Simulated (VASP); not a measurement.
# AlRu (Pm-3m) in VASP: single point with r2SCAN+rVV10

Aim: the single point of AlRu with r2SCAN+rVV10.

Everything below comes from runs of VASP 6.6.1. Logs are shortened: lines on timing, memory, paths and dates and some standing lists are left out, and cuts for length are marked.

## Step 1: The cell of the first run

It takes space group Pm-3m (No. 221, cubic). Conventional cell: a = 2.976 Å, b = 2.976 Å, c = 2.976 Å, α = 90.00°, β = 90.00°, γ = 90.00°. Ru (site symmetry m-3m) has 8 Al at 2.58 Å and 6 Ru at 2.98 Å within 3.4 Å. Al (site symmetry m-3m) has 8 Ru at 2.58 Å and 6 Al at 2.98 Å within 3.4 Å.

## Step 2: Single point, r2SCAN+rVV10

The input, POSCAR:

```
AlRu
1.0
    2.9764523386      0.0000000000      0.0000000000
    0.0000000000      2.9764523386      0.0000000000
    0.0000000000      0.0000000000      2.9764523386
Ru Al
1 1
Direct
    0.0000000000      0.0000000000      0.0000000000
    0.5000000000      0.5000000000      0.5000000000
```

The input, INCAR.step1:

```
SYSTEM = AlRu
ALGO = Normal ; EDIFF = 1E-5
ENCUT = 550 ; GGA = PE
GGA_COMPAT = .False. ; ISMEAR = 0
LASPH = .True. ; LCHARG = .False.
LREAL = .False. ; LWAVE = .True.
NBANDS = 16 ; NELM = 120
PREC = Accurate ; SIGMA = 0.1
```

The input, INCAR.step2:

```
SYSTEM = AlRu
ALGO = Normal ; BPARAM = 11.95
CPARAM = 0.0093 ; EDIFF = 1E-6
ENCUT = 550 ; GGA_COMPAT = .False.
ISIF = 2 ; ISMEAR = 0
ISTART = 1 ; IVDW_NL = 2
LASPH = .True. ; LCHARG = .False.
LMIXTAU = .True. ; LREAL = .False.
LUSE_VDW = .True. ; LWAVE = .False.
METAGGA = R2SCAN ; NBANDS = 16
NELM = 120 ; PREC = Accurate
SIGMA = 0.1
```

The input, KPOINTS:

```
k-points
0
Gamma
  14 14 14
  0 0 0
```

Potentials or basis: VASP PAW PBE potentials, release 64 (Ru_pv, Al).

Command:

```console
$ cat potpaw_PBE.64/Ru_pv/POTCAR potpaw_PBE.64/Al/POTCAR > POTCAR
$ cp INCAR.step1 INCAR
$ mpirun -np 1 vasp_std > vasp.out
$ cp INCAR.step2 INCAR
$ mpirun -np 1 vasp_std > vasp.out
```

OUTCAR:

```text
SYSTEM = AlRu
   BPARAM = 11.95
   EDIFF = 1E-6
   ENCUT = 550
   ISIF = 2
   ISMEAR = 0
   ISTART = 1
   IVDW_NL = 2
   LASPH = .True.
   LREAL = .False.
   METAGGA = R2SCAN
   NELM = 120
   PREC = Accurate

 ion  position               nearest neighbor table
   1  0.000  0.000  0.000-   2 2.58   2 2.58   2 2.58   2 2.58   2 2.58   2 2.58   2 2.58   2 2.58

   2  0.500  0.500  0.500-   1 2.58   1 2.58   1 2.58   1 2.58   1 2.58   1 2.58   1 2.58   1 2.58

  LATTYP: Found a simple cubic cell.
 ALAT       =     2.9764523386

  Lattice vectors:

 A1 = (   2.9764523386,   0.0000000000,   0.0000000000)
 A2 = (   0.0000000000,   2.9764523386,   0.0000000000)
 A3 = (   0.0000000000,   0.0000000000,   2.9764523386)

Analysis of symmetry for initial positions (statically):
=====================================================================
 Subroutine PRICEL returns:
 Original cell was already a primitive cell.

 Routine SETGRP: Setting up the symmetry group for a
 simple cubic supercell.

 Subroutine GETGRP returns: Found 48 space group operations
 (whereof 48 operations were pure point group operations)
 out of a pool of 48 trial point group operations.

The static configuration has the point symmetry O_h .

Analysis of symmetry for dynamics (positions and initial velocities):
=====================================================================
 Subroutine PRICEL returns:
 Original cell was already a primitive cell.

 Routine SETGRP: Setting up the symmetry group for a
 simple cubic supercell.

 Subroutine GETGRP returns: Found 48 space group operations
 (whereof 48 operations were pure point group operations)
 out of a pool of 48 trial point group operations.

The dynamic configuration has the point symmetry O_h .

 Subroutine INISYM returns: Found 48 space group operations
 (whereof 48 operations are pure point group operations),
 and found     1 'primitive' translations

----------------------------------------------------------------------------------------

                                     Primitive cell

  volume of cell :      26.3692

  direct lattice vectors                    reciprocal lattice vectors
     2.976452339  0.000000000  0.000000000     0.335970439  0.000000000  0.000000000
     0.000000000  2.976452339  0.000000000     0.000000000  0.335970439  0.000000000
     0.000000000  0.000000000  2.976452339     0.000000000  0.000000000  0.335970439

  length of vectors
     2.976452339  2.976452339  2.976452339     0.335970439  0.335970439  0.335970439

[... 81 lines left out ...]
   LREAL  =      F    real-space projection
   EDIFFG = 0.1E-04   stopping-criterion for IOM
   NSW    =      0    number of steps for IOM
   IBRION =     -1    ionic relax: 0-MD 1-quasi-New 2-CG
   NFREE  =      0    steps in history (QN), initial steepest desc. (CG)
   ISIF   =      2    stress and relaxation
   ISYM   =      2    0-nonsym 1-usesym 2-fastsym
   POTIM  = 0.5000    time-step for ionic-motion
   TEBEG  =    0.0;   TEEND  =   0.0 temperature during run
   PSTRESS=    0.0 pullay stress
   NELECT =      17.0000    total number of electrons
   NUPDOWN=      -1.0000    fix difference up-down
   EMIN   =  10.00;   EMAX   =-10.00  energy-range for DOS
   EFERMI =   0.00;   METHOD = LEGACY
   ISMEAR =     0;   SIGMA  =   0.10  broadening in eV -4-tet -1-fermi 0-gaus
   EFERMI_NEDOS =   21; number of points for ismear=-14 and -15
   IALGO  =     38    algorithm
   IMIX   =      4    mixing-type and parameters
     AMIX     =   0.40;   BMIX     =  1.00
     AMIX_MAG =   1.60;   BMIX_MAG =  1.00
  volume/ion in A,a.u.               =      13.18        88.97
  Fermi-wavevector in a.u.,A,eV,Ry     =   1.414248  2.672541 27.212973  2.000097
  Thomas-Fermi vector in A             =   2.535810
   LORBIT       =      0    0 simple, 1 ext, 2 COOP (PROOUT), +10 PAW based schemes
   METAGGA = R2SCAN    functional components
   LHFCALC =     F    Hartree Fock is set to
   AEXX    =    0.0000 exact exchange contribution
   IVDW_NL    =     2    kernel type
   BPARAM     =11.9500
   IVDW    =     0    specifies the selected vdW correction
   LEPSILON=     F    determine dielectric tensor
   LRPA    =     F    only Hartree local field effects (RPA)
 non-spin polarized calculation
 Gauss-broadening in eV      SIGMA  =   0.10
  energy-cutoff  :      550.00
  volume of cell :       26.37
 maximum number of plane-waves:       804
 NGX is ok and might be reduce to    24

 number of electron      16.9999996 magnetization

 Free energy of the ion-electron system (eV)
  ---------------------------------------------------
  ext. energy  EPLUGINS =         0.00000000
  ---------------------------------------------------
  free energy    TOTEN  =       -33.27703804 eV

  energy without entropy =      -33.26753554  energy(sigma->0) =      -33.27228679

 E-fermi :  10.7752     XC(G=0): -13.7197

 val. band max:       10.7713522547   @ k =   0.4286   0.3571   0.3571
 cond. band min:      10.7957258369   @ k =   0.5000   0.3571   0.3571
 fundamental gap:      0.0243735822
 Fermi energy:        10.7751844978

 k-point     1 :       0.0000    0.0000    0.0000
  band No.  band energies     occupation
      1     -32.2994      2.00000
      2     -32.2994      2.00000
      3     -32.2994      2.00000
      4       0.4978      2.00000
      5       7.0021      2.00000
      6       7.0021      2.00000
[... 433 lines left out ...]
      3     -32.2737      2.00000
      4       3.5515      2.00000
      5       6.5977      2.00000
      6       8.1011      2.00000
[... 8 lines left out ...]
     15      24.3203      0.00000
     16      26.1160      0.00000

 [... further k-points ...]

------------------------ aborting loop because EDIFF is reached ----------------------------------------

  FORCE on cell =-STRESS in cart. coord.  units (eV):
  Direction    XX          YY          ZZ          XY          YZ          ZX
  --------------------------------------------------------------------------------------
  -------------------------------------------------------------------------------------
  Total        0.0585645      0.0585645      0.0585645      0.0000000      0.0000000      0.0000000
  in kB        3.5583488      3.5583488      3.5583488      0.0000000      0.0000000      0.0000000
  external PRESSURE =       3.5583488 kB  Pullay stress =       0.0000000 kB

 VOLUME and BASIS-vectors are now :
 -----------------------------------------------------------------------------
  energy-cutoff  :      550.00
  volume of cell :       26.37
      direct lattice vectors                 reciprocal lattice vectors
     2.976452339  0.000000000  0.000000000     0.335970439  0.000000000  0.000000000
     0.000000000  2.976452339  0.000000000     0.000000000  0.335970439  0.000000000
     0.000000000  0.000000000  2.976452339     0.000000000  0.000000000  0.335970439

 POSITION                                       TOTAL-FORCE (eV/Angst)
 -----------------------------------------------------------------------------------
      0.00000      0.00000      0.00000         0.000000      0.000000      0.000000
      1.48823      1.48823      1.48823         0.000000      0.000000      0.000000
 -----------------------------------------------------------------------------------
    total drift:                                0.000000      0.000000      0.000000

  FREE ENERGIE OF THE ION-ELECTRON SYSTEM (eV)
  ---------------------------------------------------
  free  energy   TOTEN  =       -33.2770380429 eV

  energy  without entropy=      -33.2675355372  energy(sigma->0) =      -33.27228679
```

Run time: 2.1 min. Hardware: 1 thread of Intel Xeon (Emerald Rapids), shared host; peak memory 0.25 GiB.

Results:

| Property | Result |
| --- | --- |
| Free energy | -33.2770 eV |
| Pressure | 0.4 GPa |
| Band gap on the k mesh | zero (an odd number of electrons rules out a gap without spin polarisation) |

Caveat: the PAW data sets were made with another functional, which shifts forces and pressure a little.

The gap in the log of VASP goes by the Fermi energy; the results here count the filled bands.